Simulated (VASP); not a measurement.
# AlCu3: single point with PBEsol+D3(BJ)

Crystal: AlCu3.

```
CELL_PARAMETERS angstrom
3.59258 0.00000 0.00000
0.00000 3.59258 0.00000
0.00000 0.00000 3.59258
ATOMIC_POSITIONS crystal
Al 0.00000 0.00000 0.00000
Cu 0.50000 0.50000 0.00000
Cu 0.50000 0.00000 0.50000
Cu 0.00000 0.50000 0.50000
```

```json
{
 "Program": "VASP 6.6.1",
 "Task": "single point",
 "Functional": "PBEsol",
 "Dispersion": "D3(BJ)",
 "Potentials or basis": "VASP PAW PBE potentials, release 64 (Al, Cu)",
 "Cutoff": "600 eV",
 "k mesh": "7 × 7 × 7",
 "Occupations": "gaussian, width 0.1 eV",
 "Spin": "no spin polarisation"
}
```

```yaml
Pressure: -1.4 GPa
Band_gap_on_the_k_mesh: zero (bands 18 and 19 overlap by 4.76 eV)
Dispersion_energy_per_atom: -0.512 eV
```

Levels at points of the mesh, in eV from the Fermi level:
```
           k point  band 14  band 15  band 16  band 17  band 18  band 19  band 20  band 21  band 22  band 23
(0.00, 0.00, 0.00)    -2.18    -2.18    -2.18    -0.42    -0.42    -0.42     4.45     4.45     5.29    10.70
```

Run time: 50 s on 1 thread of Intel Xeon 8481C (shared host), peak memory 0.19 GiB.

Caveat: three body term missing; the PAW data sets were made with another functional, which shifts forces and pressure a little.
